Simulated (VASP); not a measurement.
Wanted: the native input for a VASP 6.6.1 run.

```yaml
Task: single point
Functional: PBE
Dispersion: D3(BJ)
Potentials_or_basis: VASP PAW PBE potentials, release 64 (Si, Ge_d)
Cutoff: 410 eV
k_mesh: 12 × 12 × 1
Occupations: tetrahedron
Spin: no spin polarisation
Dipole_correction: yes
Further_INCAR_settings: ALGO = Normal; EDIFF = 1e-06; NBANDS = 16; NELMDL = -8
```

The structure of SiGe lies in POSCAR:

```
SiGe
1.0
    3.9206517267      0.0000000000      0.0000000000
   -1.9603258633      3.3953839947      0.0000000000
    0.0000000000      0.0000000000     28.0000000000
Si Ge
1 1
Direct
    0.3333333333      0.6666666667      0.5105001682
    0.6666666667      0.3333333333      0.4894998318
```

One way to write it, as run:

INCAR

```
SYSTEM = SiGe
PREC     = Accurate       ! precision mode
ENCUT    = 410            ! plane-wave cutoff, eV
EDIFF    = 1E-6           ! SCF threshold, eV
ISMEAR   = -5             ! smearing method
SIGMA    = 0.1            ! smearing width, eV
LREAL    = .FALSE.        ! projectors in reciprocal space
LASPH    = .TRUE.         ! aspherical terms in the spheres
NELM     = 120            ! most SCF steps
ALGO     = Normal         ! electronic algorithm
ISIF     = 2              ! what is computed and relaxed
LWAVE    = .FALSE.        ! write WAVECAR
LCHARG   = .FALSE.        ! write CHGCAR
LDIPOL   = .TRUE.       
IDIPOL   = 3            
DIPOL    = 0.5 0.5 0.500
GGA      = PE             ! functional
IVDW     = 12             ! dispersion correction
NBANDS   = 16             ! bands
GGA_COMPAT= .FALSE.      
NELMDL   = -8
```

KPOINTS

```
regular mesh
0
G
  12 12 1
  0 0 0
```

Potentials or basis: VASP PAW PBE potentials, release 64 (Si, Ge_d).

Run with:

```bash
$ cat potpaw_PBE.64/Si/POTCAR potpaw_PBE.64/Ge_d/POTCAR > POTCAR
$ mpirun -np 1 vasp_std > vasp.out
```

Results of the run:

```yaml
Largest_force: 0.007 eV/Å
Band_gap_on_the_k_mesh: zero (filled and empty bands touch)
Dispersion_energy_per_atom: -0.172 eV
```

Caveat: tetrahedron occupations give inexact forces and stress in metals.

Wall time 3.3 min on 1 thread of Intel(R) Xeon(R) Platinum 8259CL CPU @ 2.50GHz (Skylake/Cascade Lake), on a shared host, peak memory 0.42 GiB.
